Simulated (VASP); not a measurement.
Input of a VASP 6.6.1 run:

INCAR

```
PREC = Accurate
ENCUT = 600
EDIFF = 1E-6
ISMEAR = 0
SIGMA = 0.019000000000000003
LREAL = F
LASPH = T
NELM = 120
ALGO = Normal
ISIF = 2
LWAVE = F
LCHARG = T
GGA = PE
LELF = T
LVHAR = T
NBANDS = 15
GGA_COMPAT = F
```

Contents of KPOINTS:

```
Automatic mesh
0
Gamma
  8 8 8
```

The input POSCAR:

```
BaO
1.0
    0.0000000000      2.7500000000      2.7500000000
    2.7500000000      0.0000000000      2.7500000000
    2.7500000000      2.7500000000      0.0000000000
Ba O
1 1
Direct
    0.0000000000      0.0000000000      0.0000000000
    0.5000000000      0.5000000000      0.5000000000
```

Potentials or basis: VASP PAW PBE potentials, release 64 (Ba_sv, O).

Launch:

```console
$ cat potpaw_PBE.64/Ba_sv/POTCAR potpaw_PBE.64/O/POTCAR > POTCAR
$ mpirun -np 1 vasp_std > vasp.out
```

**Question.** Estimate the band gap on the k mesh.

**Answer.** 1.90 eV, direct.

**Question.** Estimate the pressure.

**Answer.** 4.8 GPa.

Caveat: spin-orbit coupling is left out, which moves the levels of the heavy elements. A hybrid or GW would open this gap; PBE tends to underestimate it.

Timing: the PBE single point behind this (2 atoms in its input) took 15 s of wall time on one MPI rank of Intel Xeon Platinum 8488C (Sapphire Rapids). The host was shared with other jobs, which can slow a run.
